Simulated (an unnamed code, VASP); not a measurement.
**Two plane-wave programs on SnO**

File INCAR:

```
PREC = Accurate ; ENCUT = 520
EDIFF = 1E-7 ; ISMEAR = 0
SIGMA = 0.15 ; LREAL = False
LASPH = True ; NELM = 100
ALGO = Normal ; ISIF = 2
LWAVE = False ; LCHARG = False
GGA = PE ; NBANDS = 50
```

The input KPOINTS:

```
Automatic mesh
0
Gamma
  12 12 5
```

The input POSCAR:

```
SnO
1.0
   -3.8020000000      0.0000000000      0.0000000000
    0.0000000000     -3.8020000000      0.0000000000
    0.0000000000      0.0000000000      9.5220000000
Sn O
4 4
Direct
    0.0000000000      0.5000000000      0.8829432892
    0.0000000000      0.5000000000      0.3750667927
    0.5000000000      0.0000000000      0.1328097038
    0.5000000000      0.0000000000      0.6406862004
    0.0000000000      0.0000000000      0.7618147448
    0.0000000000      0.0000000000      0.2539382483
    0.5000000000      0.5000000000      0.7618147448
    0.5000000000      0.5000000000      0.2539382483
```

Input for the unnamed code:

```yaml
crystal:
  lattice:
    - [-3.802, 0.0, 0.0]
    - [0.0, -3.802, 0.0]
    - [0.0, 0.0, 9.522]
  atoms:
    - { symbol: Sn, position: [0.0, 0.5, 0.8829432892] }
    - { symbol: Sn, position: [0.0, 0.5, 0.3750667927] }
    - { symbol: Sn, position: [0.5, 0.0, 0.1328097038] }
    - { symbol: Sn, position: [0.5, 0.0, 0.6406862004] }
    - { symbol: O, position: [0.0, 0.0, 0.7618147448] }
    - { symbol: O, position: [0.0, 0.0, 0.2539382483] }
    - { symbol: O, position: [0.5, 0.5, 0.7618147448] }
    - { symbol: O, position: [0.5, 0.5, 0.2539382483] }
basis:
  ecutwfc: 420
kpoints:
  mp_grid: { grid: [12, 12, 5] }
hamiltonian:
  xc: pbe
scf:
  occupations: { method: gaussian, width: 0.15 }
output:
  forces: true
  stress: true
  eigenvalues: true
  write_density: true
  write_potential: true
  elf: true
  volumetric_format: npy
```

Alike in both runs: task single point; functional PBE; k mesh 12 × 12 × 5; occupations gaussian, width 0.15 eV; no spin polarisation.

|  | VASP | unnamed code |
| --- | --- | --- |
| version | VASP 6.6.1 | unnamed code |
| potentials or method | VASP PAW PBE potentials, release 64 (Sn_d, O) | scalar-relativistic, plane waves, PAW |
| plane-wave cutoff (eV) | 520 | 420 |
| valence electrons in the cell | 80 | 80 |

VASP gave:

* gap on the k mesh at the Fermi level (eV): none
* pressure (GPa): 4.7
* traceless stress, the component that is largest in VASP (GPa): -0.58
* rms of the force components (eV/Å): 0.155

Problem. What did the unnamed code give for the same quantities?

Solution. gap on the k mesh at the Fermi level (eV): none; pressure (GPa): 4.4; traceless stress, the component that is largest in VASP (GPa): -0.60; rms of the force components (eV/Å): 0.120.

Atom by atom the forces differ by 0.035 eV/Å (rms over components). A gap of «none» marks a metal or a gap that the smearing closes. The functional is the same, so the differences come from potentials, cutoffs and numerics.

Cost of the runs:

- unnamed code: 10 s of wall time on 2 threads of an Intel Xeon 6975P-C (Granite Rapids), started by `dft run input.yaml --threads 2 --pin off --max-ram 5120MiB --backend cpu --events-out ev --progress --plain --runs-dir out`.

Each time is that of a single run on a shared host, so it is rough. A time includes anything else that the run computed. The unnamed code was a development build.
